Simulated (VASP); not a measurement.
Set up this calculation in VASP 6.6.1, as the native input.

```
Task                   : relaxation of cell and atoms
Functional             : PBE
Potentials or basis    : VASP PAW PBE potentials, release 64 (Zn, Cd, S)
Cutoff                 : 600 eV
k mesh                 : 4 × 4 × 4
Occupations            : gaussian, width 0.1 eV
Spin                   : no spin polarisation
Dipole correction      : no
Further INCAR settings : ALGO = Normal; EDIFF = 1e-06; IBRION = 2; EDIFFG = -0.025; NSW = 80; ISIF = 3
```

The structure of Zn3Cd2S5 lies in POSCAR:

```
Zn3Cd2S5
1.0
    0.0959221138     -3.8777471853      0.0708026617
    3.9855721259     -0.0959221138      0.0179567498
   -1.9762092745      1.7323648103     13.9394870008
Zn Cd S
3 2 5
Direct
    0.6403392252      0.6468466452      0.1895142213
    0.0183034545     -0.0433013868     -0.0108892670
    0.4264916663      0.3835834461      0.8025817450
    0.8156297205      0.7873826672      0.6257354734
    0.1349208520      0.1922629198      0.3745462661
    0.1953952882      0.7652122958      0.5055628924
    0.6290273457      0.1588045635      0.2655920213
    0.0328645068      0.4993845548      0.0958059944
    0.4402881166      0.9897361709      0.9193857543
    0.9167398243      0.3700881236      0.7321648988
```

One way to write it, as run:

INCAR

```
  PREC = Accurate
  ENCUT = 600
  EDIFF = 1E-6
  ISMEAR = 0
  SIGMA = 0.1
  LREAL = False
  LASPH = True
  NELM = 80
  ALGO = Normal
  ISIF = 3
  LWAVE = False
  LCHARG = False
  GGA = PE
  IBRION = 2
  NSW = 80
  EDIFFG = -0.025
  KPAR = 4
```

KPOINTS

```
Automatic mesh
0
Gamma
  4 4 4
```

Potentials or basis: VASP PAW PBE potentials, release 64 (Zn, Cd, S).

Launch:

```sh
$ cat potpaw_PBE.64/Zn/POTCAR potpaw_PBE.64/Cd/POTCAR potpaw_PBE.64/S/POTCAR > POTCAR
$ mpirun -np 4 vasp_std > vasp.out
```

Results of the run:

The relaxed volume is 22.47 Å³/atom, the relaxed cell is a = 3.980 Å, b = 3.979 Å, c = 14.462 Å, α = 97.91°, β = 97.88°, γ = 89.99° and the space group after relaxing (to 0.1 Å) is I-4m2 (No. 119). The energy gained by relaxing is 224.7 meV/atom and the ionic steps are 26. The pressure after relaxing is 0.0 GPa. The largest force after relaxing is 0.021 eV/Å and the band gap on the k mesh is 1.44 eV.

Wall time 68 min on 4 MPI ranks on Oxide Virtual Turin-like Processor, with other jobs on the host, peak memory 0.65 GiB a rank.
